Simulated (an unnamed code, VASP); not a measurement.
# CaOsC2: VASP beside the unnamed code

```
Ca Os C
1.0
     3.38172    0.00911    0.00052
    -1.68268    2.93768    0.00057
    -0.00916   -0.00429   11.74944
Ca Os C
2 2 4
Direct
  0.50012 0.49966 0.37709
  0.49984 0.50030 0.87706
  0.83408 0.16538 0.15862
  0.16581 0.83464 0.65860
  0.83472 0.16458 0.00648
  0.16790 0.83115 0.20986
  0.16547 0.83530 0.50646
  0.83206 0.16900 0.70982
```

Change from the starting cell: cell x1, atoms moved at random (sigma 0.1 Å) and cell strained at random (1.5 %), then relaxed without symmetry.

Alike in both runs: functional PBE; k mesh 6 × 6 × 2; occupations gaussian, width 0.2 eV; no spin polarisation.

The unnamed code relaxed the structure, and its values are those at the end. VASP's run is a single point on that final structure, the one shown.

|  | VASP | unnamed code |
| --- | --- | --- |
| version | VASP 6.6.1 | unnamed code |
| potentials or method | VASP PAW PBE potentials, release 64 (Ca_sv, Os, C) | scalar-relativistic, plane waves, PAW |
| plane-wave cutoff (eV) | 520 | 420 |
| valence electrons in the cell | 52 | 68 |

The unnamed code gave:

```
gap on the k mesh at the Fermi level (eV) : none
pressure (GPa)                            : 0.0
rms of the force components (eV/Å)        : 0.003
```

Task: What did VASP give for the same quantities?

Result: gap on the k mesh at the Fermi level (eV): none; pressure (GPa): 1.4; rms of the force components (eV/Å): 0.148.

A gap of «none» marks a metal or a gap that the smearing closes. With one functional, cell and mesh, what is left measures potentials, basis and numerics. VASP's potentials hold 52 valence electrons a cell and the unnamed code's 68, so a difference there can come from the potentials and not from the codes.

Spin-orbit coupling is off throughout.

How long it took:

|  | VASP | unnamed code |
| --- | --- | --- |
| wall time | not given | 6.8 min |
| run on | 1 core | 1 thread |
| processor | virtual AMD Turin | Intel Xeon at 2.5 GHz (Skylake/Cascade Lake) |
| launch command | `mpirun -np 1 vasp_std > vasp.out` | `dft run input.yaml --threads 1 --pin off --max-ram 2560MiB --backend cpu --events-out ev --progress --plain --runs-dir out` |

Each time is that of a single run on a host shared with other jobs, which can slow it. The unnamed code's time covers its whole relaxation, of 10 steps. The unnamed code was a development build. These times show the scale of the cost.
